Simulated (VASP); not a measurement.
# Ge2Pt3 (P-6m2) in VASP: single point with PBE

Aim: the single point of Ge2Pt3 with PBE.

All numbers are computed with VASP 6.6.1; they aren't measurements. Logs are shortened: lines on timing, memory, paths and dates and some standing lists are left out, and cuts for length are marked.

## 1. The cell of the first run

The structure is hexagonal, space group P-6m2 (No. 187). Conventional cell: a = 4.234 Å, b = 4.234 Å, c = 5.617 Å, α = 90.00°, β = 90.00°, γ = 120.00°. Within 3.8 Å of Ge (site symmetry -6m2) lie 8 Pt at 2.78 to 2.81 Å and 6 Ge at 3.72 Å. Ge (site symmetry -6m2) has 9 Pt at 2.44 to 2.86 Å within 3.2 Å. Within 3.5 Å of Pt (site symmetry 3m) lie 5 Pt at 2.66 to 2.95 Å and 6 Ge at 2.78 to 2.86 Å. Pt (site symmetry -6m2) has 5 Ge at 2.44 to 2.81 Å and 6 Pt at 2.86 Å within 3.2 Å.

The cell was generated, and may not be a known phase.

## 2. Single point, PBE

Input file INCAR:

```
SYSTEM = Ge2Pt3
  ALGO = Normal
  EDIFF = 1E-6
  ENCUT = 500
  GGA = PE
  GGA_COMPAT = .FALSE.
  ISIF = 2
  ISMEAR = 0
  LASPH = .TRUE.
  LCHARG = .FALSE.
  LREAL = .FALSE.
  LWAVE = .FALSE.
  NBANDS = 37
  NELM = 120
  PREC = Accurate
  SIGMA = 0.2
```

Input file KPOINTS:

```
k-points
0
G
  4 4 3
  0 0 0
```

Input file POSCAR:

```
Ge2Pt3
1.0
    4.2341884440      0.0000000029      0.0000000000
   -2.1170942245      3.6669147555      0.0000000000
    0.0000000000      0.0000000000      5.6170853772
Ge Pt
2 3
Direct
    0.6666666667      0.3333333333      0.5000000000
    0.3333333333      0.6666666667      0.0000000000
    0.0000000000      0.0000000000      0.7370807484
    0.0000000000      0.0000000000      0.2629192516
    0.6666666667      0.3333333333      0.0000000000
```

Potentials or basis: VASP PAW PBE potentials, release 64 (Ge_d, Pt).

Run with:

```console
> cat potpaw_PBE.64/Ge_d/POTCAR potpaw_PBE.64/Pt/POTCAR > POTCAR
> mpirun -np 1 vasp_std > vasp.out
```

OUTCAR:

```text
SYSTEM = Ge2Pt3
   EDIFF = 1E-6
   ENCUT = 500
   GGA = PE
   ISIF = 2
   ISMEAR = 0
   LASPH = .TRUE.
   LREAL = .FALSE.
   NELM = 120
   PREC = Accurate

 ion  position               nearest neighbor table
   1  0.667  0.333  0.500-   3 2.78   4 2.78   3 2.78   4 2.78   3 2.78   4 2.78   5 2.81   5 2.81

   2  0.333  0.667  0.000-   5 2.44   5 2.44   5 2.44   3 2.86   4 2.86   4 2.86   3 2.86   4 2.86
                             3 2.86
   3  0.000  0.000  0.737-   4 2.66   1 2.78   1 2.78   1 2.78   5 2.86   2 2.86   5 2.86   2 2.86
                             5 2.86   2 2.86   4 2.95
   4  0.000  0.000  0.263-   3 2.66   1 2.78   1 2.78   1 2.78   5 2.86   2 2.86   5 2.86   2 2.86
                             5 2.86   2 2.86   3 2.95
   5  0.667  0.333  0.000-   2 2.44   2 2.44   2 2.44   1 2.81   1 2.81   3 2.86   4 2.86   3 2.86
                             4 2.86   3 2.86   4 2.86

  LATTYP: Found a hexagonal cell.
 ALAT       =     4.2341884440
 C/A-ratio  =     1.3266025949

  Lattice vectors:

 A1 = (   4.2341884440,   0.0000000029,   0.0000000000)
 A2 = (  -2.1170942245,   3.6669147555,   0.0000000000)
 A3 = (   0.0000000000,   0.0000000000,   5.6170853772)

Analysis of symmetry for initial positions (statically):
=====================================================================
 Subroutine PRICEL returns:
 Original cell was already a primitive cell.

 Routine SETGRP: Setting up the symmetry group for a
 hexagonal supercell.

 Subroutine GETGRP returns: Found 12 space group operations
 (whereof 12 operations were pure point group operations)
 out of a pool of 24 trial point group operations.

The static configuration has the point symmetry D_3h.

Analysis of symmetry for dynamics (positions and initial velocities):
=====================================================================
 Subroutine PRICEL returns:
 Original cell was already a primitive cell.

 Routine SETGRP: Setting up the symmetry group for a
 hexagonal supercell.

 Subroutine GETGRP returns: Found 12 space group operations
 (whereof 12 operations were pure point group operations)
 out of a pool of 24 trial point group operations.

The dynamic configuration has the point symmetry D_3h.

 Subroutine INISYM returns: Found 12 space group operations
 (whereof 12 operations are pure point group operations),
 and found     1 'primitive' translations

----------------------------------------------------------------------------------------

                                     Primitive cell

  volume of cell :      87.2132

  direct lattice vectors                    reciprocal lattice vectors
     4.234188444  0.000000003  0.000000000     0.236172767  0.136354411  0.000000000
    -2.117094225  3.666914756  0.000000000    -0.000000000  0.272708821  0.000000000
     0.000000000  0.000000000  5.617085377     0.000000000  0.000000000  0.178028271

  length of vectors
     4.234188444  4.234188444  5.617085377     0.272708821  0.272708821  0.178028271

  position of ions in fractional coordinates (direct lattice)
     0.666666667  0.333333333  0.500000000
     0.333333333  0.666666667  0.000000000
     0.000000000  0.000000000  0.737080748
     0.000000000  0.000000000  0.262919252
     0.666666667  0.333333333  0.000000000

  ion indices of the primitive-cell ions
   primitive index   ion index
                 1           1
                 2           2
                 3           3
                 4           4
                 5           5

----------------------------------------------------------------------------------------

 KPOINTS: k-points

Automatic generation of k-mesh.
 Grid dimensions read from file:
 generate k-points for:    4    4    3

 Generating k-lattice:

  Cartesian coordinates                     Fractional coordinates (reciprocal lattice)
     0.059043192  0.034088603  0.000000000     0.250000000  0.000000000  0.000000000
    -0.000000000  0.068177205  0.000000000     0.000000000  0.250000000  0.000000000
     0.000000000  0.000000000  0.059342757     0.000000000  0.000000000  0.333333333

  Length of vectors
     0.068177205  0.068177205  0.059342757

  Shift w.r.t. Gamma in fractional coordinates (k-lattice)
     0.000000000  0.000000000  0.000000000

 Subroutine IBZKPT returns following result:
 ===========================================

 Found      8 irreducible k-points:

 Following reciprocal coordinates:
            Coordinates               Weight
  0.000000  0.000000  0.000000      1.000000
  0.250000  0.000000  0.000000      6.000000
  0.500000  0.000000  0.000000      3.000000
  0.250000  0.250000  0.000000      6.000000
  0.000000  0.000000  0.333333      2.000000
  0.250000  0.000000  0.333333     12.000000
  0.500000  0.000000  0.333333      6.000000
  0.250000  0.250000  0.333333     12.000000
   k-points           NKPTS =      8   k-points in BZ     NKDIM =      8   number of bands    NBANDS=     37
   number of dos      NEDOS =    301   number of ions     NIONS =      5
   total plane-waves  NPLWV =  43008
   dimension x,y,z NGX =    32 NGY =   32 NGZ =   42
   dimension x,y,z NGXF=    64 NGYF=   64 NGZF=   84
   ions per type =               2   3
   NGX,Y,Z   is equivalent  to a cutoff of  12.56, 12.56, 12.43 a.u.
   NGXF,Y,Z  is equivalent  to a cutoff of  25.13, 25.13, 24.86 a.u.
 SYSTEM =  Ge2Pt3
   PREC   = accura    normal or accurate (medium, high low for compatibility)
   ISTART =      0    job   : 0-new  1-cont  2-samecut
   ICHARG =      2    charge: 1-file 2-atom 10-const
   ISPIN  =      1    spin polarized calculation?
   LNONCOLLINEAR =      F non collinear calculations
   LSORBIT =      F    spin-orbit coupling
   LASPH  =      T    aspherical Exc in radial PAW
   ENCUT  =  500.0 eV  36.75 Ry    6.06 a.u.   7.72  7.72 10.24*2*pi/ulx,y,z
   NELM   =    120;   NELMIN=  2; NELMDL= -5     # of ELM steps
   EDIFF  = 0.1E-05   stopping-criterion for ELM
   LREAL  =      F    real-space projection
   EDIFFG = 0.1E-04   stopping-criterion for IOM
   NSW    =      0    number of steps for IOM
   IBRION =     -1    ionic relax: 0-MD 1-quasi-New 2-CG
   NFREE  =      0    steps in history (QN), initial steepest desc. (CG)
   ISIF   =      2    stress and relaxation
   ISYM   =      2    0-nonsym 1-usesym 2-fastsym
   POTIM  = 0.5000    time-step for ionic-motion
   TEBEG  =    0.0;   TEEND  =   0.0 temperature during run
   PSTRESS=    0.0 pullay stress
   NELECT =      58.0000    total number of electrons
   NUPDOWN=      -1.0000    fix difference up-down
   EMIN   =  10.00;   EMAX   =-10.00  energy-range for DOS
   EFERMI =   0.00;   METHOD = LEGACY
   ISMEAR =     0;   SIGMA  =   0.20  broadening in eV -4-tet -1-fermi 0-gaus
   EFERMI_NEDOS =   21; number of points for ismear=-14 and -15
   IALGO  =     38    algorithm
   IMIX   =      4    mixing-type and parameters
     AMIX     =   0.40;   BMIX     =  1.00
     AMIX_MAG =   1.60;   BMIX_MAG =  1.00
  volume/ion in A,a.u.               =      17.44       117.71
  Fermi-wavevector in a.u.,A,eV,Ry     =   1.428971  2.700364 27.782536  2.041959
  Thomas-Fermi vector in A             =   2.548975
   LORBIT       =      0    0 simple, 1 ext, 2 COOP (PROOUT), +10 PAW based schemes
   GGA     = PE    functional components
   LHFCALC =     F    Hartree Fock is set to
   AEXX    =    0.0000 exact exchange contribution
   IVDW    =     0    specifies the selected vdW correction
   LEPSILON=     F    determine dielectric tensor
   LRPA    =     F    only Hartree local field effects (RPA)
 non-spin polarized calculation
 Gauss-broadening in eV      SIGMA  =   0.20
  energy-cutoff  :      500.00
  volume of cell :       87.21
 maximum number of plane-waves:      2242
 NGX is ok and might be reduce to    32
   NGX = 15   NGY = 15   NGZ = 21

 number of electron      57.9999979 magnetization

 Free energy of the ion-electron system (eV)
  ---------------------------------------------------
  ext. energy  EPLUGINS =         0.00000000
  ---------------------------------------------------
  free energy    TOTEN  =       -28.29554191 eV

  energy without entropy =      -28.26804774  energy(sigma->0) =      -28.28179482

 E-fermi :   8.6637     XC(G=0): -12.0724

 val. band max:        8.5901522418   @ k =   0.2500   0.2500   0.0000
 cond. band min:       8.9138823216   @ k =   0.2500   0.0000   0.3333
 fundamental gap:      0.3237300797
 Fermi energy:         8.6637293192

 k-point     1 :       0.0000    0.0000    0.0000
  band No.  band energies     occupation
      1     -16.6901      2.00000
      2     -16.6527      2.00000
      3     -16.6527      2.00000
      4     -16.5982      2.00000
      5     -16.5982      2.00000
      6     -16.3123      2.00000
[... 29 lines left out ...]
     36      14.3673      0.00000
     37      14.3673      0.00000

 k-point     2 :       0.2500    0.0000    0.0000
  band No.  band energies     occupation
      1     -16.6875      2.00000
      2     -16.6528      2.00000
      3     -16.6526      2.00000
      4     -16.6039      2.00000
      5     -16.6002      2.00000
      6     -16.3118      2.00000
[... 29 lines left out ...]
     36      13.9551      0.00000
     37      16.0656      0.00000

 k-point     3 :       0.5000    0.0000    0.0000
  band No.  band energies     occupation
      1     -16.6847      2.00000
      2     -16.6529      2.00000
      3     -16.6526      2.00000
      4     -16.6099      2.00000
      5     -16.6021      2.00000
      6     -16.3119      2.00000
[... 29 lines left out ...]
     36      13.6702      0.00000
     37      15.9104      0.00000

 k-point     4 :       0.2500    0.2500    0.0000
  band No.  band energies     occupation
      1     -16.6847      2.00000
      2     -16.6537      2.00000
      3     -16.6518      2.00000
      4     -16.6082      2.00000
      5     -16.6039      2.00000
      6     -16.3111      2.00000
[... 29 lines left out ...]
     36      15.2280      0.00000
     37      16.5540      0.00000

 k-point     5 :       0.0000    0.0000    0.3333
  band No.  band energies     occupation
      1     -16.6900      2.00000
      2     -16.6526      2.00000
      3     -16.6526      2.00000
      4     -16.5982      2.00000
      5     -16.5982      2.00000
      6     -16.3103      2.00000
[... 29 lines left out ...]
     36      14.5513      0.00000
     37      14.5513      0.00000

 k-point     6 :       0.2500    0.0000    0.3333
  band No.  band energies     occupation
      1     -16.6875      2.00000
      2     -16.6527      2.00000
      3     -16.6526      2.00000
      4     -16.6039      2.00000
      5     -16.6002      2.00000
      6     -16.3107      2.00000
[... 29 lines left out ...]
     36      15.1911      0.00000
     37      16.6417      0.00000

 k-point     7 :       0.5000    0.0000    0.3333
  band No.  band energies     occupation
      1     -16.6847      2.00000
      2     -16.6528      2.00000
      3     -16.6526      2.00000
      4     -16.6099      2.00000
      5     -16.6021      2.00000
      6     -16.3110      2.00000
[... 29 lines left out ...]
     36      16.3881      0.00000
     37      16.8739      0.00000

 k-point     8 :       0.2500    0.2500    0.3333
  band No.  band energies     occupation
      1     -16.6847      2.00000
      2     -16.6536      2.00000
      3     -16.6519      2.00000
      4     -16.6082      2.00000
      5     -16.6038      2.00000
      6     -16.3097      2.00000
[... 29 lines left out ...]
     36      15.1391      0.00000
     37      16.1184      0.00000

------------------------ aborting loop because EDIFF is reached ----------------------------------------

  FORCE on cell =-STRESS in cart. coord.  units (eV):
  Direction    XX          YY          ZZ          XY          YZ          ZX
  --------------------------------------------------------------------------------------
  -------------------------------------------------------------------------------------
  Total       -0.0282512     -0.0282512     -0.0713377     -0.0000000      0.0000000      0.0000000
  in kB       -0.5189983     -0.5189983     -1.3105320     -0.0000000      0.0000000      0.0000000
  external PRESSURE =      -0.7828429 kB  Pullay stress =       0.0000000 kB

 VOLUME and BASIS-vectors are now :
 -----------------------------------------------------------------------------
  energy-cutoff  :      500.00
  volume of cell :       87.21
      direct lattice vectors                 reciprocal lattice vectors
     4.234188444  0.000000003  0.000000000     0.236172767  0.136354411  0.000000000
    -2.117094225  3.666914756  0.000000000    -0.000000000  0.272708821  0.000000000
     0.000000000  0.000000000  5.617085377     0.000000000  0.000000000  0.178028271

 POSITION                                       TOTAL-FORCE (eV/Angst)
 -----------------------------------------------------------------------------------
      2.11709      1.22230      2.80854        -0.000000      0.000000      0.000000
     -0.00000      2.44461      0.00000         0.000000     -0.000000      0.000000
      0.00000      0.00000      4.14025        -0.000000      0.000000     -0.003882
      0.00000      0.00000      1.47684        -0.000000      0.000000      0.003882
      2.11709      1.22230      0.00000        -0.000000      0.000000      0.000000
 -----------------------------------------------------------------------------------
    total drift:                               -0.000001      0.000000     -0.000000

  FREE ENERGIE OF THE ION-ELECTRON SYSTEM (eV)
  ---------------------------------------------------
  free  energy   TOTEN  =       -28.2955419066 eV

  energy  without entropy=      -28.2680477352  energy(sigma->0) =      -28.28179482
```

It used 29 s of CPU time on 1 thread of Intel Xeon 8481C, with other jobs on the host.

What came out:

| Quantity | Value |
| --- | --- |
| Free energy | -28.2955 eV |
| Pressure | -0.1 GPa |
| Largest force | 0.004 eV/Å |
| Band gap on the k mesh | zero (bands 29 and 30 overlap by 2.02 eV) |

Forces in eV/Å, atoms in the order of the input:
```
Ge   0.000  0.000  0.000
Ge   0.000  0.000  0.000
Pt   0.000  0.000 -0.004
Pt   0.000  0.000  0.004
Pt   0.000  0.000  0.000
```

Levels at points of the mesh, in eV from the Fermi level:
| k point | band 25 | band 26 | band 27 | band 28 | band 29 | band 30 | band 31 | band 32 |
| --- | --- | --- | --- | --- | --- | --- | --- | --- |
| (0.00, 0.00, 0.00) | -2.04 | -0.88 | -0.88 | 0.78 | 1.48 | 2.28 | 2.40 | 2.40 |
| (0.50, 0.00, 0.00) | -2.31 | -1.90 | -1.68 | -1.63 | -1.15 | -0.54 | -0.14 | 2.66 |

Caveat: the k points lie up to 0.43 Å⁻¹ apart, too coarse for converged energies and pressures of a metal; spin-orbit coupling is left out, which moves the levels of the heavy elements.

The gap in the log of VASP goes by the Fermi energy; the results here count the filled bands.